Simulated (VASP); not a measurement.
# TlBr (Pm-3m) in VASP: elastic constants with LDA

Aim: the elastic constants of TlBr with LDA.

Program: VASP 6.6.1. These are calculated values, not measurements. Logs are shortened: lines on timing, memory, paths and dates and some standing lists are left out, and cuts for length are marked.

## 1. The cell of the first run

Symmetry: Pm-3m, No. 221, cubic system. Conventional cell: a = 3.506 Å, b = 3.506 Å, c = 3.506 Å, α = 90.00°, β = 90.00°, γ = 90.00°. Tl (site symmetry m-3m) has 8 Br at 3.04 Å and 6 Tl at 3.51 Å within 4.0 Å. Br (site symmetry m-3m) has 8 Tl at 3.04 Å and 6 Br at 3.51 Å within 4.0 Å.

## 2. Elastic constants, LDA

The input, INCAR:

```
SYSTEM = TlBr
PREC = Accurate
ENCUT = 500
EDIFF = 1E-8
ISMEAR = -1
SIGMA = 0.15
LREAL = .False.
LASPH = .True.
NELM = 120
ALGO = Normal
ISIF = 3
LWAVE = .False.
LCHARG = .False.
IBRION = 6
NFREE = 2
POTIM = 0.015
NSW = 1
GGA_COMPAT = .False.
```

The input, KPOINTS:

```
Automatic mesh
0
Gamma
  12 12 12
  0 0 0
```

The input, POSCAR:

```
TlBr
1.0
    3.5062831573      0.0000000000      0.0000000000
    0.0000000000      3.5062831573      0.0000000000
    0.0000000000      0.0000000000      3.5062831573
Tl Br
1 1
Direct
    0.0000000000      0.0000000000      0.0000000000
    0.5000000000      0.5000000000      0.5000000000
```

Potentials or basis: VASP PAW LDA potentials, release 64 (Tl_d, Br).

The run is started by

```bash
cat potpaw_LDA.64/Tl_d/POTCAR potpaw_LDA.64/Br/POTCAR > POTCAR
mpirun -np 1 vasp_std > vasp.out
```

OUTCAR:

```text
SYSTEM = TlBr
   PREC = Accurate
   ENCUT = 500
   EDIFF = 1E-8
   ISMEAR = -1
   LREAL = .False.
   LASPH = .True.
   NELM = 120
   ISIF = 3
   IBRION = 6
   NFREE = 2
   POTIM = 0.015
   NSW = 1

 ion  position               nearest neighbor table
   1  0.000  0.000  0.000-   2 3.04   2 3.04   2 3.04   2 3.04   2 3.04   2 3.04   2 3.04   2 3.04

   2  0.500  0.500  0.500-   1 3.04   1 3.04   1 3.04   1 3.04   1 3.04   1 3.04   1 3.04   1 3.04

  LATTYP: Found a simple cubic cell.
 ALAT       =     3.5062831573

  Lattice vectors:

 A1 = (   3.5062831573,   0.0000000000,   0.0000000000)
 A2 = (   0.0000000000,   3.5062831573,   0.0000000000)
 A3 = (   0.0000000000,   0.0000000000,   3.5062831573)

Analysis of symmetry for initial positions (statically):
=====================================================================
 Subroutine PRICEL returns:
 Original cell was already a primitive cell.

 Routine SETGRP: Setting up the symmetry group for a
 simple cubic supercell.

 Subroutine GETGRP returns: Found 48 space group operations
 (whereof 48 operations were pure point group operations)
 out of a pool of 48 trial point group operations.

The static configuration has the point symmetry O_h .

Analysis of symmetry for dynamics (positions and initial velocities):
=====================================================================
 Subroutine PRICEL returns:
 Original cell was already a primitive cell.

 Routine SETGRP: Setting up the symmetry group for a
 simple cubic supercell.

 Subroutine GETGRP returns: Found 48 space group operations
 (whereof 48 operations were pure point group operations)
 out of a pool of 48 trial point group operations.

The dynamic configuration has the point symmetry O_h .

 Subroutine INISYM returns: Found 48 space group operations
 (whereof 48 operations are pure point group operations),
 and found     1 'primitive' translations

----------------------------------------------------------------------------------------

                                     Primitive cell

  volume of cell :      43.1063

  direct lattice vectors                    reciprocal lattice vectors
     3.506283157  0.000000000  0.000000000     0.285202294  0.000000000  0.000000000
     0.000000000  3.506283157  0.000000000     0.000000000  0.285202294  0.000000000
     0.000000000  0.000000000  3.506283157     0.000000000  0.000000000  0.285202294

  length of vectors
     3.506283157  3.506283157  3.506283157     0.285202294  0.285202294  0.285202294

  position of ions in fractional coordinates (direct lattice)
     0.000000000  0.000000000  0.000000000
     0.500000000  0.500000000  0.500000000

  ion indices of the primitive-cell ions
   primitive index   ion index
                 1           1
                 2           2

----------------------------------------------------------------------------------------

 KPOINTS: Automatic mesh

Automatic generation of k-mesh.
 Grid dimensions read from file:
 generate k-points for:   12   12   12

 Generating k-lattice:

  Cartesian coordinates                     Fractional coordinates (reciprocal lattice)
     0.023766858  0.000000000  0.000000000     0.083333333  0.000000000  0.000000000
     0.000000000  0.023766858  0.000000000     0.000000000  0.083333333  0.000000000
     0.000000000  0.000000000  0.023766858     0.000000000  0.000000000  0.083333333

[... 112 lines left out ...]
  -------------------------------------------------------------------------------------
  Total        4.8940927      4.8940927      4.8940927     -0.0000000      0.0000000     -0.0000000
  in kB      181.9038178    181.9038178    181.9038178     -0.0000000      0.0000000     -0.0000000
  external PRESSURE =     181.9038178 kB  Pullay stress =       0.0000000 kB
[... 89 lines left out ...]
  FREE ENERGIE OF THE ION-ELECTRON SYSTEM (eV)
  ---------------------------------------------------
  free  energy   TOTEN  =        -5.8853135563 eV

  energy  without entropy=       -5.8741098237  energy(sigma->0) =       -5.87971169

[... ionic steps 4 to 14 ...]

--------------------------------------- Ionic step       15  -------------------------------------------

 number of electron      20.0000000 magnetization

------------------------ aborting loop because EDIFF is reached ----------------------------------------
[... 67 lines left out ...]
--------------------------------------- Ionic step       17  -------------------------------------------

 number of electron      20.0000001 magnetization

 Free energy of the ion-electron system (eV)
  ---------------------------------------------------
  ext. energy  EPLUGINS =         0.00000000
  ---------------------------------------------------
  free energy    TOTEN  =        -5.96230793 eV

  energy without entropy =       -5.95249002  energy(sigma->0) =       -5.95739897

 E-fermi :   7.4102     XC(G=0): -11.2171

 val. band max:        7.2697046577   @ k =   0.5000   0.5000   0.5000
 cond. band min:       7.5140356206   @ k =   0.4167   0.5000   0.4167
 fundamental gap:      0.2443309629
 Fermi energy:         7.4102394023

 k-point     1 :       0.0000    0.0000    0.0000
  band No.  band energies     occupation
      1      -9.3986      2.00000
      2      -4.1585      2.00000
      3      -4.1584      2.00000
      4      -3.6303      2.00000
      5      -3.6303      2.00000
      6      -3.6303      2.00000
      7       1.6215      2.00000
      8       4.0355      2.00000
      9       4.0355      2.00000
     10       4.0363      2.00000
     11      12.9074      0.00000
     12      12.9098      0.00000
     13      15.9599      0.00000
     14      15.9603      0.00000
[... 377 lines left out ...]
      1      -8.4560      2.00000
      2      -3.9997      2.00000
      3      -3.7951      2.00000
      4      -3.7444      2.00000
      5      -3.6579      2.00000
      6      -3.5849      2.00000
      7      -0.0027      2.00000
      8       1.7551      2.00000
      9       4.4515      2.00000
     10       5.1732      2.00000
     11      10.9688      0.00000
     12      12.6044      0.00000
     13      14.2579      0.00000
     14      15.3860      0.00000

 [... further k-points ...]

------------------------ aborting loop because EDIFF is reached ----------------------------------------

  FORCE on cell =-STRESS in cart. coord.  units (eV):
  Direction    XX          YY          ZZ          XY          YZ          ZX
  --------------------------------------------------------------------------------------
  -------------------------------------------------------------------------------------
  Total        4.8941617      4.8956050      4.8956050      0.0000000     -0.0000000     -0.0000000
  in kB      181.9063832    181.9600267    181.9600267      0.0000000     -0.0000000     -0.0000000
  external PRESSURE =     181.9421455 kB  Pullay stress =       0.0000000 kB
[... 17 lines left out ...]
  FREE ENERGIE OF THE ION-ELECTRON SYSTEM (eV)
  ---------------------------------------------------
  free  energy   TOTEN  =        -5.9623079255 eV

  energy  without entropy=       -5.9524900244  energy(sigma->0) =       -5.95739897

 INTERNAL STRAIN TENSORS FROM STRAINED CELLS
 ============================================

 INTERNAL STRAIN TENSOR FOR ION    1 for displacements in x,y,z  (eV/Angst):
          X           Y           Z          XY          YZ          ZX
  --------------------------------------------------------------------------------
  x     0.00000     0.00000     0.00000     0.00000     0.00000    -0.00000
  y     0.00000     0.00000     0.00000     0.00000     0.00000     0.00000
  z     0.00000     0.00000     0.00000     0.00000     0.00000     0.00000

 INTERNAL STRAIN TENSORS FROM DISPLACED ATOMS
 ============================================

 INTERNAL STRAIN TENSOR FOR ION    1 for displacements in x,y,z  (eV/Angst):
          X           Y           Z          XY          YZ          ZX
  --------------------------------------------------------------------------------
  x     0.00000     0.00000     0.00000     0.00000     0.00000     0.00000
  y     0.00000     0.00000     0.00000     0.00000     0.00000     0.00000
  z     0.00000     0.00000     0.00000     0.00000     0.00000     0.00000

 INTERNAL STRAIN TENSOR FOR ION    2 for displacements in x,y,z  (eV/Angst):
          X           Y           Z          XY          YZ          ZX
  --------------------------------------------------------------------------------
  x     0.00000     0.00000     0.00000     0.00000     0.00000     0.00000
  y     0.00000     0.00000     0.00000     0.00000     0.00000     0.00000
  z     0.00000     0.00000     0.00000     0.00000     0.00000     0.00000

 Eigenvectors and eigenvalues of the dynamical matrix
 ----------------------------------------------------

   1 f  =    3.599887 THz    22.618757 2PiTHz  120.079305 cm-1    14.887930 meV
             X         Y         Z           dx          dy          dz
      0.000000  0.000000  0.000000     0.000000   -0.530558    0.000000
      1.753142  1.753142  1.753142     0.000000    0.847649    0.000000
[... 21 lines left out ...]
   6 f/i=    0.001683 THz     0.010572 2PiTHz    0.056126 cm-1     0.006959 meV
             X         Y         Z           dx          dy          dz
      0.000000  0.000000  0.000000     0.847649    0.000000    0.000000
      1.753142  1.753142  1.753142     0.530558   -0.000000    0.000000

--------------------------------------------------------------------------------------------------------

 ELASTIC MODULI CONTR FROM IONIC RELAXATION (kBar)
 Direction    XX          YY          ZZ          XY          YZ          ZX
 --------------------------------------------------------------------------------
 XX           0.0000      0.0000      0.0000      0.0000      0.0000      0.0000
 YY           0.0000      0.0000      0.0000      0.0000      0.0000      0.0000
 ZZ           0.0000      0.0000      0.0000      0.0000      0.0000      0.0000
 XY           0.0000      0.0000      0.0000      0.0000      0.0000      0.0000
 YZ           0.0000      0.0000      0.0000      0.0000      0.0000      0.0000
 ZX           0.0000      0.0000      0.0000      0.0000      0.0000      0.0000
 --------------------------------------------------------------------------------

 TOTAL ELASTIC MODULI (kBar)
 Direction    XX          YY          ZZ          XY          YZ          ZX
 --------------------------------------------------------------------------------
 XX        1083.9616    826.5209    826.5209     -0.0000      0.0000     -0.0000
 YY         826.5209   1083.9616    826.5209     -0.0000     -0.0000      0.0000
 ZZ         826.5209    826.5209   1083.9616      0.0000      0.0000      0.0000
 XY          -0.0000     -0.0000      0.0000    534.3099      0.0000      0.0000
 YZ           0.0000     -0.0000      0.0000      0.0000    534.3099      0.0000
 ZX          -0.0000      0.0000      0.0000      0.0000      0.0000    534.3099
 --------------------------------------------------------------------------------
```

Wall time 11 min (1 thread of Intel Xeon 6975P-C (Granite Rapids), shared host); peak memory 0.57 GiB.

What came out:

```yaml
Elastic_constants_C11_C12_C44: 127, 101, 53 GPa
Voigt_bulk_modulus: 109 GPa
Highest_phonon_frequency_at_Γ_LO-TO_splitting_left_out: 120 cm⁻¹
```

Phonon frequencies in cm⁻¹ (negative: imaginary):
| q point | frequencies |
| --- | --- |
| (0.000, 0.000, 0.000) | 0 0 0 120 120 120 |

Elastic tensor in Voigt notation (GPa, in the Cartesian axes of the cell as first typed):
```
127 101 101   0   0   0
101 127 101   0   0   0
101 101 127   0   0   0
  0   0   0  53   0   0
  0   0   0   0  53   0
  0   0   0   0   0  53
```

Clamped-ion elastic tensor (GPa):
```
127 101 101   0   0   0
101 127 101   0   0   0
101 101 127   0   0   0
  0   0   0  53   0   0
  0   0   0   0  53   0
  0   0   0   0   0  53
```

Note on the elastic constants: the cell is under a pressure of 18.2 GPa, the mean of the first three numbers on OUTCAR's first "in kB" line. With IBRION = 6, VASP's tables follow a convention in which the nine constants of the upper-left block (C11, C12, …, C33) lack the cell's pressure, while stability, moduli and sound speeds follow from the slopes of stress against strain, which include it. So 18.2 GPa was added to those nine, and the others, such as C44, are unchanged. That makes C11 127 GPa in place of 108, and the Voigt bulk modulus 109 GPa in place of 91. The table in the OUTCAR excerpt is as VASP printed it.

Caveat: the cell is under stress, which shifts elastic constants; spin-orbit coupling is left out, which moves the levels of the heavy elements.
